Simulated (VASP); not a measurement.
Li, 6 atoms in the cell. It takes space group Cm (No. 8, monoclinic). Conventional cell: a = 4.949 Å, b = 8.572 Å, c = 5.909 Å, α = 90.00°, β = 102.09°, γ = 90.00°. Within 3.3 Å of Li (site symmetry m) lie 10 Li at 2.38 to 3.20 Å. Li (site symmetry 1) has 12 Li at 2.86 to 3.45 Å within 3.8 Å. Li (site symmetry m) has 14 Li at 2.89 to 3.20 Å within 3.8 Å. Li (site symmetry 1) has 9 Li at 2.38 to 3.20 Å within 3.3 Å. 

- Program: VASP 6.6.1
- Task: single point
- Functional: LDA
- Potentials or basis: VASP PAW LDA potentials, release 64 (Li_sv)
- Cutoff: 750 eV
- k mesh: 4 × 4 × 3
- Occupations: methfessel-paxton, width 0.02 eV
- Spin: no spin polarisation
- Dipole correction: no
- Further INCAR settings: ALGO = Normal; EDIFF = 1e-06; NBANDS = 18

Potentials or basis: VASP PAW LDA potentials, release 64 (Li_sv).

The run is started by

```console
$ cat potpaw_LDA.64/Li_sv/POTCAR > POTCAR
$ mpirun -np 1 vasp_std > vasp.out
```

Hardware: 1 thread of Intel(R) Xeon(R) Processor (Emerald Rapids), with other jobs on the host.

Problem. How long does it take, and how much memory?

Solution. It took 77 s on 1 thread of Intel(R) Xeon(R) Processor (Emerald Rapids) (shared host), peak memory 0.26 GiB. Counts: scf iterations 11, k points 17.
